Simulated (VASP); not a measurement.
Set up this calculation in VASP 6.6.1, as the native input.

```
Task                   : relaxation of the atoms
Functional             : LDA
Potentials or basis    : VASP PAW LDA potentials, release 64 (B, As)
Cutoff                 : 450 eV
k mesh                 : 8 × 8 × 8
Occupations            : gaussian, width 0.02 eV
Spin                   : no spin polarisation
Dipole correction      : no
Further INCAR settings : ALGO = Normal; EDIFF = 1e-07; IBRION = 2; EDIFFG = -0.002; NSW = 60
```

The structure of BAs lies in POSCAR:

```
BAs
1.0
    0.0000000000      2.3896479835      2.3533833873
    2.3896479835      0.0000000000      2.3533833873
    2.3896479835      2.3896479835      0.0000000000
B As
1 1
Direct
    0.0000000000      0.0000000000      0.0000000000
    0.2500000000      0.2500000000      0.2500000000
```

This cell differs from its parent crystal: strained cell.

The input as run:

INCAR

```
SYSTEM = BAs
ALGO = Normal
EDIFF = 1E-7
EDIFFG = -0.002
ENCUT = 450
GGA_COMPAT = .FALSE.
IBRION = 2
ISIF = 2
ISMEAR = 0
LASPH = .TRUE.
LCHARG = .FALSE.
LREAL = .FALSE.
LWAVE = .FALSE.
NELM = 120
NELMIN = 4
NSW = 60
PREC = Accurate
SIGMA = 0.02
```

KPOINTS

```
k-points
0
G
  8 8 8
  0 0 0
```

Potentials or basis: VASP PAW LDA potentials, release 64 (B, As).

The run is started by

```sh
$ cat potpaw_LDA.64/B/POTCAR potpaw_LDA.64/As/POTCAR > POTCAR
$ mpirun -np 1 vasp_std > vasp.out
```

It gave:

```
Pressure after relaxing : -1.2 GPa
Band gap on the k mesh  : 0.89 eV (least direct gap 3.11 eV)
```

Caveat: the cell differs from its parent crystal (strained cell).

It took 16 s on 1 thread of Intel Xeon 8259CL (shared host), peak memory 0.13 GiB.
